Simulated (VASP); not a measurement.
Input of a VASP 6.6.1 run:

File INCAR:

```
SYSTEM = H2W4S8O
PREC = Accurate ; ENCUT = 520
EDIFF = 1E-6 ; ISMEAR = 0
SIGMA = 0.05 ; LREAL = .False.
LASPH = .True. ; NELM = 120
ALGO = Normal ; ISIF = 2
LWAVE = .False. ; LCHARG = .True.
GGA = PE ; IVDW = 12
LELF = .True. ; LVHAR = .True.
NBANDS = 69 ; GGA_COMPAT = .False.
NELMDL = -8
```

KPOINTS

```
regular mesh
0
Gamma
  2 2 1
  0 0 0
```

POSCAR

```
H2W4S8O
1.0
    6.3600000000      0.0000000000      0.0000000000
   -3.1800000000      5.5079220000      0.0000000000
    0.0000000000      0.0000000000     14.1500000000
W S O H
4 8 1 2
Direct
   -0.0248698546     -0.0208132940      0.1577734276
   -0.0244902591      0.4787600478      0.1578346290
    0.4762609094     -0.0209420177      0.1573730742
    0.4758360206      0.4795220412      0.1577620495
    0.3094077220      0.1453965761      0.2678809187
    0.3088581678      0.1459477821      0.0471488339
    0.3092188886      0.6463695383      0.2682754770
    0.3087853650      0.6454301640      0.0469662898
    0.8084274311      0.1455781327      0.2684762544
    0.8093671610      0.1460151396      0.0467938516
    0.8090884262      0.6458255945      0.2685057951
    0.8090640998      0.6457992688      0.0471504594
    1.1361073514      0.2848395457      0.4768650883
    1.2257452506      0.2367442749      0.4348221201
    1.2492574950      0.4549024115      0.4896579505
```

Potentials or basis: VASP PAW PBE potentials, release 64 (W_sv, S, O, H).

Command:

```sh
$ cat potpaw_PBE.64/W_sv/POTCAR potpaw_PBE.64/S/POTCAR potpaw_PBE.64/O/POTCAR potpaw_PBE.64/H/POTCAR > POTCAR
$ mpirun -np 1 vasp_std > vasp.out
```

(1) Predict the dispersion energy per atom.

(2) Estimate the largest force.

(3) Predict the band gap on the k mesh.

Answers

(1) -0.257 eV.

(2) 0.106 eV/Å.

(3) 2.35 eV (least direct gap 2.89 eV).

Caveat: the k points lie up to 0.57 Å⁻¹ apart; there is no dipole correction, which matters where the two faces differ; spin-orbit coupling is left out, which moves the levels of the heavy elements.

Run time: the PBE+D3(BJ) single point behind this (15 atoms in its input) needed 6.9 min on one MPI rank of Intel Xeon (Emerald Rapids). The host was shared with other jobs, which can slow a run.
